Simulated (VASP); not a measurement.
ZnO:

```
CELL_PARAMETERS angstrom
3.40649 0.00000 0.00000
-1.70325 2.80189 0.00000
0.00000 0.00000 5.21095
ATOMIC_POSITIONS crystal
Zn 0.33080 0.66160 0.99464
Zn 0.66920 0.33840 0.49464
O 0.32772 0.65544 0.38036
O 0.67228 0.34456 0.88036
```

This cell differs from its parent crystal: uniaxial x strain +5.3%.

Base run:

* Program: VASP 6.6.1
* Functional: r2SCAN
* Potentials or basis: VASP PAW PBE potentials, release 64 (Zn, O)
* Cutoff: 660 eV
* k mesh: 12 × 12 × 6
* Occupations: gaussian, width 0.01 eV
* Spin: no spin polarisation

Its results: band gap on the k mesh 1.13 eV; pressure -6.6 GPa; largest force 0.019 eV/Å.

The run is repeated on the same cell with these changes: functional from r2SCAN to PBE; cutoff from 660 eV to 600 eV; occupations from gaussian, width 0.01 eV to fermi-dirac, width 0.02 eV. What comes out?

Band gap on the k mesh 0.68 eV; pressure -0.7 GPa; largest force 0.025 eV/Å.

Caveats: the stress differs along the axes, from -10 to -5 GPa (at least some runs); the PAW data sets were made with another functional, which shifts forces and pressure a little (at least some runs); the stress differs along the axes, from -4 to 1 GPa (at least some runs); semilocal functionals underestimate gaps, and a narrow one can read as zero (at least some runs).

Wall times with 4 atoms in the input: PBE single point, 2.5 min; r2SCAN single point, 13 min. They ran on one MPI rank of virtual AMD Turin. Launch command: `mpirun -np 1 vasp_std > vasp.out`. The times give a sense of scale, and aren't a controlled comparison. The hosts were shared with other jobs, which can slow a run.
